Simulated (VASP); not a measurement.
# LaTlS2: single point with r2SCAN

LaTlS2:

```xyz
4
Lattice="4.2818 0.0000 0.0000 0.0000 4.2818 0.0000 0.0000 0.0000 5.9413" Properties=species:S:1:pos:R:3 pbc="T T T"
Tl    0.0000    0.0000    0.0000
S     0.0000    0.0000    2.9706
S     2.1409    2.1409    0.0000
La    2.1409    2.1409    2.9706
```

| Property | Result |
| --- | --- |
| Program | VASP 6.6.1 |
| Task | single point |
| Functional | r2SCAN |
| Potentials or basis | VASP PAW PBE potentials, release 64 (Tl_d, S, La) |
| Cutoff | 550 eV |
| k mesh | 6 × 6 × 4 |
| Occupations | fermi-dirac, width 0.02 eV |
| Spin | no spin polarisation |

The pressure is -0.1 GPa and the band gap on the k mesh is zero (bands 18 and 19 overlap by 1.05 eV).

Levels at points of the mesh, in eV from the Fermi level:
| k point | band 15 | band 16 | band 17 | band 18 | band 19 | band 20 | band 21 | band 22 |
| --- | --- | --- | --- | --- | --- | --- | --- | --- |
| (0.00, 0.00, 0.00) | -3.20 | -2.34 | -2.34 | -2.19 | -0.51 | 1.50 | 1.66 | 1.79 |
| (0.50, 0.00, 0.00) | -4.26 | -2.31 | -1.60 | 0.39 | 1.36 | 1.49 | 1.58 | 1.63 |
| (0.50, 0.50, 0.00) | -3.81 | -2.99 | -2.99 | -2.23 | 0.59 | 0.59 | 1.54 | 1.54 |
| (0.00, 0.00, 0.50) | -3.03 | -2.69 | -2.69 | -0.79 | -0.48 | 1.48 | 1.66 | 1.66 |
| (0.50, 0.00, 0.50) | -3.68 | -1.99 | -1.79 | 0.54 | 1.08 | 1.27 | 1.37 | 1.49 |
| (0.50, 0.50, 0.50) | -3.63 | -3.35 | -3.35 | -0.77 | 1.54 | 1.54 | 1.61 | 1.61 |

Wall time 8.2 min on 1 thread of Intel(R) Xeon(R) Processor (Emerald Rapids), with other jobs on the host, peak memory 0.33 GiB.

Caveat: the PAW data sets were made with another functional, which shifts forces and pressure a little; spin-orbit coupling is left out, which moves the levels of the heavy elements.
